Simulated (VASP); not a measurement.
# Si4Cl in VASP: a series of runs, part 2 of 2

VASP 6.6.1.

## (4) Relaxation of cell and atoms, PBE

The input, INCAR:

```
SYSTEM = Si4Cl
ALGO = Normal
EDIFF = 1E-7
EDIFFG = -0.01
ENCUT = 500
GGA = PE
GGA_COMPAT = .FALSE.
IBRION = 2
ISIF = 3
ISMEAR = 0
LASPH = .TRUE.
LCHARG = .FALSE.
LREAL = .FALSE.
LWAVE = .FALSE.
NELM = 120
NELMIN = 4
NSW = 100
PREC = Accurate
SIGMA = 0.1
```

The input, KPOINTS:

```
k-points
0
G
  10 10 10
  0 0 0
```

The input, POSCAR:

```
Si4Cl
1.0
   -2.9132737557      2.9132737557      2.9132737557
    2.9132737557     -2.9132737557      2.9132737557
    2.9132737557      2.9132737557     -2.9132737557
Si Cl
4 1
Direct
    0.0000000000      0.5000000000      0.0000000000
    0.5000000000      0.5000000000      0.5000000000
    0.0000000000      0.0000000000      0.5000000000
    0.5000000000      0.0000000000      0.0000000000
    0.0000000000      0.0000000000      0.0000000000
```

Potentials or basis: VASP PAW PBE potentials, release 64 (Si, Cl).

Launch:

```console
cat potpaw_PBE.64/Si/POTCAR potpaw_PBE.64/Cl/POTCAR > POTCAR
mpirun -np 1 vasp_std > vasp.out
```

OUTCAR:

```text
SYSTEM = Si4Cl
   EDIFF = 1E-7
   EDIFFG = -0.01
   ENCUT = 500
   GGA = PE
   IBRION = 2
   ISIF = 3
   ISMEAR = 0
   LASPH = .TRUE.
   LREAL = .FALSE.
   NELM = 120
   NELMIN = 4
   NSW = 100
   PREC = Accurate

 ion  position               nearest neighbor table
   1  0.000  0.500  0.000-   5 2.52   5 2.52   4 2.91   2 2.91   3 2.91   3 2.91   2 2.91   4 2.91

   2  0.500  0.500  0.500-   5 2.52   5 2.52   4 2.91   1 2.91   4 2.91   1 2.91   3 2.91   3 2.91

   3  0.000  0.000  0.500-   5 2.52   5 2.52   4 2.91   1 2.91   2 2.91   1 2.91   4 2.91   2 2.91

   4  0.500  0.000  0.000-   5 2.52   5 2.52   3 2.91   1 2.91   2 2.91   2 2.91   3 2.91   1 2.91

   5  0.000  0.000  0.000-   1 2.52   2 2.52   3 2.52   4 2.52   3 2.52   1 2.52   4 2.52   2 2.52

  LATTYP: Found a body centered cubic cell.
 ALAT       =     5.8265475114

  Lattice vectors:

 A1 = (  -2.9132737557,   2.9132737557,   2.9132737557)
 A2 = (   2.9132737557,  -2.9132737557,   2.9132737557)
 A3 = (   2.9132737557,   2.9132737557,  -2.9132737557)

Analysis of symmetry for initial positions (statically):
[... 250 lines left out ...]
     12       8.0051      0.00000
     13       8.0051      0.00000
     14       8.0064      0.00000
[... 401 lines left out ...]
      2      -3.9606      2.00000
      3      -2.8559      2.00000
      4      -2.5319      2.00000
      5      -0.8833      2.00000
      6       0.4480      2.00000
      7       1.4719      2.00000
      8       2.4143      2.00000
      9       3.3175      2.00000
     10       5.0616      2.00000
     11       5.4528      2.00000
     12       6.0861      1.89879
     13       6.9944      0.00000
     14       7.5279      0.00000
     15       9.0686      0.00000

 [... further k-points ...]

------------------------ aborting loop because EDIFF is reached ----------------------------------------

  FORCE on cell =-STRESS in cart. coord.  units (eV):
  Direction    XX          YY          ZZ          XY          YZ          ZX
  --------------------------------------------------------------------------------------
  -------------------------------------------------------------------------------------
  Total        0.0105029      0.0105029      0.0105029      0.0000000     -0.0000000      0.0000000
  in kB        0.1697963      0.1697963      0.1697963      0.0000000     -0.0000000      0.0000000
  external PRESSURE =       0.1697963 kB  Pullay stress =       0.0000000 kB

 VOLUME and BASIS-vectors are now :
 -----------------------------------------------------------------------------
  energy-cutoff  :      500.00
  volume of cell :       99.10
      direct lattice vectors                 reciprocal lattice vectors
    -2.915256226  2.915256226  2.915256226     0.000000000  0.171511511  0.171511511
     2.915256226 -2.915256226  2.915256226     0.171511511  0.000000000  0.171511511
     2.915256226  2.915256226 -2.915256226     0.171511511  0.171511511  0.000000000

 POSITION                                       TOTAL-FORCE (eV/Angst)
 -----------------------------------------------------------------------------------
      1.45763      4.37288      1.45763        -0.000000     -0.000000      0.000000
      1.45763      1.45763      1.45763         0.000000     -0.000000      0.000000
      1.45763      1.45763     -1.45763        -0.000000     -0.000000      0.000000
      4.37288      1.45763      1.45763         0.000000     -0.000000      0.000000
      2.91526      2.91526      2.91526        -0.000000      0.000000     -0.000000
 -----------------------------------------------------------------------------------
    total drift:                               -0.000000     -0.000000      0.000000

  FREE ENERGIE OF THE ION-ELECTRON SYSTEM (eV)
  ---------------------------------------------------
  free  energy   TOTEN  =       -17.9372167828 eV

  energy  without entropy=      -17.9226603586  energy(sigma->0) =      -17.92993857

 reached required accuracy - stopping structural energy minimisation
```

CONTCAR:

```text
Si4Cl
   1.00000000000000
    -2.9152562262586184    2.9152562262586184    2.9152562262586184
     2.9152562262586184   -2.9152562262586184    2.9152562262586184
     2.9152562262586184    2.9152562262586184   -2.9152562262586184
  Si              Cl
     4     1
Direct
     1.0000000000000000    0.5000000000000000    1.0000000000000000
     0.5000000000000000    0.5000000000000000    0.5000000000000000
     0.0000000000000000    0.0000000000000000    0.5000000000000000
     0.5000000000000000    1.0000000000000000    1.0000000000000000
     1.0000000000000000    1.0000000000000000    1.0000000000000000

  0.00000000E+00  0.00000000E+00  0.00000000E+00
  0.00000000E+00  0.00000000E+00  0.00000000E+00
  0.00000000E+00  0.00000000E+00  0.00000000E+00
  0.00000000E+00  0.00000000E+00  0.00000000E+00
  0.00000000E+00  0.00000000E+00  0.00000000E+00
```

Run time: 80 s. Hardware: 1 thread of Intel Xeon 8481C, shared host; peak memory 0.26 GiB.

What came out:

| Property | Result |
| --- | --- |
| Free energy | -17.9372 eV |
| Relaxed volume | 19.82 Å³/atom |
| Relaxed cell | a = 5.049 Å, b = 5.049 Å, c = 5.049 Å, α = 109.47°, β = 109.47°, γ = 109.47° |
| Space group after relaxing (to 0.1 Å) | Im-3m (No. 229) |
| Energy gained by relaxing | 0.0 meV/atom |
| Ionic steps | 2 |
| Pressure after relaxing | 0.0 GPa |
| Band gap on the k mesh | zero (an odd number of electrons rules out a gap without spin polarisation) |

Final structure:
```
CELL_PARAMETERS angstrom
-2.91526 2.91526 2.91526
2.91526 -2.91526 2.91526
2.91526 2.91526 -2.91526
ATOMIC_POSITIONS crystal
Si 0.00000 0.50000 0.00000
Si 0.50000 0.50000 0.50000
Si 0.00000 0.00000 0.50000
Si 0.50000 0.00000 0.00000
Cl 0.00000 0.00000 0.00000
```

Caveat: an odd number of electrons without spin polarisation forces a metal; a magnetic or distorted state may lie lower.

## (5) Summary

```tsv
task	cell	k mesh	gap on the mesh (eV)	pressure (GPa)
single point	as given	4 × 4 × 4	none	0.3
single point	as given	10 × 10 × 10	none	0.1
relaxation of cell and atoms	relaxed	10 × 10 × 10	none	0.0
```

Alike in all rows: level PBE; potentials or basis VASP PAW PBE potentials, release 64 (Si, Cl); no spin polarisation; cutoff (eV) 500; smearing gaussian 0.1 eV.

Caveats: some runs use coarse meshes; an odd number of electrons without spin polarisation forces a metal; a magnetic or distorted state may lie lower.

Total energies depend on the potentials used, so only differences within one code and one set of settings carry meaning.
